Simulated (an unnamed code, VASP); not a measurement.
AlNi2 in VASP and in the unnamed code

File POSCAR:

```
AlNi2
1.0
    3.9740030242      0.0000000000      0.0000000000
   -1.9870015121      3.4415875737      0.0000000000
    0.0000000000      0.0000000000      4.9042588200
Al Ni
2 4
Direct
    0.3333333333      0.6666666667      0.1898740600
    0.6666666667      0.3333333333      0.8101259400
    0.3333333333      0.6666666667      0.6851100400
    0.6666666667      0.3333333333      0.3148899600
    0.0000000000      0.0000000000      0.5000000000
    0.0000000000      0.0000000000      0.0000000000
```

The input INCAR.step1:

```
PREC = Accurate
ENCUT = 520
ISMEAR = 0
SIGMA = 0.4
LREAL = False
LASPH = True
NELM = 100
NBANDS = 32
GGA = PE
ALGO = Normal
EDIFF = 1E-4
LWAVE = True
LCHARG = False
```

INCAR.step2

```
PREC = Accurate
ENCUT = 520
EDIFF = 1E-6
ISMEAR = 0
SIGMA = 0.4
LREAL = False
LASPH = True
NELM = 100
ALGO = Normal
ISIF = 2
LWAVE = False
LCHARG = False
METAGGA = R2SCAN
LMIXTAU = True
NBANDS = 32
ISTART = 1
```

Contents of KPOINTS:

```
Automatic mesh
0
Gamma
  6 6 4
```

Input for the unnamed code:

```yaml
crystal:
  lattice:
    - [3.9740030242, 0.0, 0.0]
    - [-1.9870015121, 3.4415875737, 0.0]
    - [0.0, 0.0, 4.90425882]
  atoms:
    - { symbol: Al, position: [0.3333333333, 0.6666666667, 0.18987406] }
    - { symbol: Al, position: [0.6666666667, 0.3333333333, 0.81012594] }
    - { symbol: Ni, position: [0.3333333333, 0.6666666667, 0.68511004] }
    - { symbol: Ni, position: [0.6666666667, 0.3333333333, 0.31488996] }
    - { symbol: Ni, position: [0.0, 0.0, 0.5] }
    - { symbol: Ni, position: [0.0, 0.0, 0.0] }
basis:
  ecutwfc: 500
kpoints:
  mp_grid: { grid: [6, 6, 4] }
hamiltonian:
  xc: r2scan
scf:
  occupations: { method: gaussian, width: 0.4 }
output:
  forces: true
  stress: true
  eigenvalues: true
```

Alike in both runs: task single point; functional r2SCAN; k mesh 6 × 6 × 4; occupations gaussian, width 0.4 eV; no spin polarisation.

|  | VASP | unnamed code |
| --- | --- | --- |
| version | VASP 6.6.1 | unnamed code |
| potentials or method | VASP PAW PBE potentials, release 64 (Al, Ni) | scalar-relativistic, plane waves, PAW |
| plane-wave cutoff (eV) | 520 | 500 |
| valence electrons in the cell | 46 | 78 |

The unnamed code gave:

```
gap on the k mesh at the Fermi level (eV)                     : none
pressure (GPa)                                                : 1.1
traceless stress, the component that is largest in VASP (GPa) : -0.40
rms of the force components (eV/Å)                            : 0.012
```

Q: What did VASP give for the same quantities?

A: gap on the k mesh at the Fermi level (eV): none; pressure (GPa): 1.1; traceless stress, the component that is largest in VASP (GPa): -0.39; rms of the force components (eV/Å): 0.013.

VASP's potentials were made for PBE, not for r2SCAN. Atom by atom the forces differ by 0.002 eV/Å (rms over components). A gap of «none» marks a metal or a gap that the smearing closes. The functional is the same, so the differences come from potentials, cutoffs and numerics. VASP's potentials hold 46 valence electrons a cell and the unnamed code's 78, so a difference there can come from the potentials and not from the codes.

Run times:

- unnamed code: 9.4 s of wall time on 1 thread of an Intel Xeon Platinum 8488C (Sapphire Rapids), started by `dft run input.yaml --threads 1 --pin off --max-ram 2560MiB --backend cpu --events-out ev --progress --plain --runs-dir out`.

Each run was timed once on a shared host, so it is rough. A time includes anything else that the run computed. The unnamed code was a development build. These times show the scale of the cost.
